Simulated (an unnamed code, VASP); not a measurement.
Two plane-wave programs on NiSO

POSCAR

```
NiSO
1.0
    3.4144091255      0.0000000000      0.0000000000
   -1.7072045627      2.9569650416      0.0000000000
    0.0000000000      0.0000000000     29.0965856008
Ni O S
1 1 1
Direct
    0.3333333333      0.6666666667      0.3093960153
    0.6666666667      0.3333333333      0.3383774524
    0.6666666667      0.3333333333      0.2801704626
```

Contents of INCAR.step1:

```
ALGO     = Normal         # electronic algorithm
DIPOL    = 0.5 0.5 0.309
EDIFF    = 1E-5           # SCF threshold, eV
ENCUT    = 520            # plane-wave cutoff, eV
GGA      = PE             # functional
IDIPOL   = 3            
ISIF     = 2              # what is computed and relaxed
ISMEAR   = 0              # smearing method
LASPH    = True           # aspherical terms in the spheres
LDIPOL   = True         
LREAL    = False          # projectors in reciprocal space
LWAVE    = True           # write WAVECAR
NBANDS   = 18             # bands
NELM     = 100            # most SCF steps
PREC     = Accurate       # precision mode
SIGMA    = 0.01           # smearing width, eV
```

File INCAR.step2:

```
ALGO     = Normal         # electronic algorithm
DIPOL    = 0.5 0.5 0.309
EDIFF    = 1E-6           # SCF threshold, eV
ENCUT    = 520            # plane-wave cutoff, eV
GGA      = PE             # functional
HFSCREEN = 0.2079         # screening, 1/A
IDIPOL   = 3            
ISIF     = 2              # what is computed and relaxed
ISMEAR   = 0              # smearing method
ISTART   = 1            
LASPH    = True           # aspherical terms in the spheres
LCHARG   = True           # write CHGCAR
LDIPOL   = True         
LELF     = True           # ELF
LHFCALC  = True           # exact exchange
LREAL    = False          # projectors in reciprocal space
LVACPOTAV= True         
LVHAR    = True         
LWAVE    = False          # write WAVECAR
NBANDS   = 18             # bands
NELM     = 100            # most SCF steps
PREC     = Accurate       # precision mode
PRECFOCK = Normal       
SIGMA    = 0.01           # smearing width, eV
```

The input KPOINTS:

```
k-points
0
Gamma
  6 6 1
```

Input for the unnamed code:

```yaml
crystal:
  lattice:
    - [3.4144091255, 0.0, 0.0]
    - [-1.7072045627, 2.9569650416, 0.0]
    - [0.0, 0.0, 29.0965856008]
  atoms:
    - { symbol: Ni, position: [0.3333333333, 0.6666666667, 0.3093960153] }
    - { symbol: O, position: [0.6666666667, 0.3333333333, 0.3383774524] }
    - { symbol: S, position: [0.6666666667, 0.3333333333, 0.2801704626] }
  periodic: [true, true, false]
kpoints:
  mp_grid: { grid: [6, 6, 1] }
  band_path:
    path:
      - [0.0, 0.0, 0.0]
      - [0.5, 0.0, 0.0]
      - [0.3333333333, 0.3333333333, 0.0]
      - [-0.067708, 0.026042, 0.0]
      - [0.1, 0.0, 0.0]
    npoints: 1
hamiltonian:
  xc: hse06
scf:
  occupations: { method: fixed }
  n_extra_bands: 4
output:
  forces: true
  stress: true
  eigenvalues: true
```

Alike in both runs: task single point; functional HSE06; k mesh 6 × 6 × 1; no spin polarisation.

|  | VASP | unnamed code |
| --- | --- | --- |
| version | VASP 6.6.1 | unnamed code |
| potentials or method | VASP PAW PBE potentials, release 64 (Ni, O, S) | plane waves, PAW |
| plane-wave cutoff (eV) | 520 | 420 |
| occupations | gaussian, width 0.01 eV | fixed |
| valence electrons in the cell | 22 | 30 |

The unnamed code gave:

| Property | Result |
| --- | --- |
| gap on the k mesh at the Fermi level (eV) | 0.28 |
| rms of the force components (eV/Å) | 0.349 |

Problem. What did VASP give for the same quantities?

Solution. gap on the k mesh at the Fermi level (eV): 0.28; rms of the force components (eV/Å): 0.382.

Atom by atom the forces differ by 0.042 eV/Å (rms over components). VASP's potentials hold 22 valence electrons a cell and the unnamed code's 30, so a difference there can come from the potentials and not from the codes. The unnamed code's warnings: metallic iterate, stress exchange threshold loose, stress scf threshold loose.

Time and hardware:

|  | unnamed code | VASP |
| --- | --- | --- |
| wall time | 98 s | not given |
| run on | 4 threads | 1 core |
| processor | Intel Xeon Platinum 8488C (Sapphire Rapids) | Intel Xeon (Emerald Rapids) |
| launch command | `dft run input.yaml --threads 4 --pin off --max-ram 5529MiB --backend cpu --events-out ev --progress --plain --runs-dir out` | `mpirun -np 1 vasp_std > vasp.out` |

Each run was timed once on a shared host, so it is rough. A run may also have computed things that aren't shown. The unnamed code was a development build. These times show the scale of the cost.
